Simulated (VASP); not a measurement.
NbRu: single point with r2SCAN

Crystal: NbRu.

```
CELL_PARAMETERS angstrom
2.88000 0.00000 0.00000
0.00000 2.88000 0.00000
0.00000 0.00000 3.65040
ATOMIC_POSITIONS crystal
Nb 0.00000 0.00000 0.00000
Ru 0.50000 0.50000 0.50000
```

This cell differs from its parent crystal: strain -0.040 along x and y, +0.080 along z.

```yaml
Program: VASP 6.6.1
Task: single point
Functional: r2SCAN
Potentials_or_basis: VASP PAW PBE potentials, release 64 (Nb_sv, Ru_pv)
Cutoff: 550 eV
k_mesh: 16 × 16 × 14
Occupations: gaussian, width 0.15 eV
Spin: no spin polarisation
Dipole_correction: no
Further_INCAR_settings: ALGO = Normal; EDIFF = 1e-06; NBANDS = 20
```

* Pressure: 11.1 GPa
* Band gap on the k mesh: zero (an odd number of electrons rules out a gap without spin polarisation)

Stress tensor (GPa, compression positive):
```
15.80  0.00  0.00
 0.00 15.80  0.00
 0.00  0.00  1.60
```

Levels at points of the mesh, in eV from the Fermi level:
```tsv
k point	band 10	band 11	band 12	band 13	band 14	band 15	band 16	band 17	band 18	band 19
(0.00, 0.00, 0.00)	-5.30	-1.98	-1.98	-0.23	-0.14	2.27	4.62	4.76	4.76	5.80
(0.50, 0.00, 0.00)	-3.05	-2.69	-1.63	-1.38	-1.29	-0.61	1.10	2.69	3.60	7.24
(0.50, 0.50, 0.00)	-5.00	-5.00	1.73	2.49	3.38	3.38	4.39	4.82	4.82	5.81
(0.00, 0.00, 0.50)	-3.81	-2.68	-0.95	-0.95	-0.43	0.25	1.71	1.71	2.18	3.89
(0.50, 0.00, 0.50)	-2.50	-2.43	-1.45	0.20	1.36	1.66	1.98	4.14	4.67	4.80
(0.50, 0.50, 0.50)	-2.90	-2.90	-2.11	-2.11	-0.24	1.74	3.25	5.84	9.35	9.82
```

It took 19 min on 1 thread of Oxide Virtual Turin-like Processor, with other jobs on the host, peak memory 0.31 GiB.

Caveat: the cell differs from its parent crystal (strain -0.040 along x and y, +0.080 along z); the stress differs along the axes, from 2 to 16 GPa; the PAW data sets were made with another functional, which shifts forces and pressure a little.
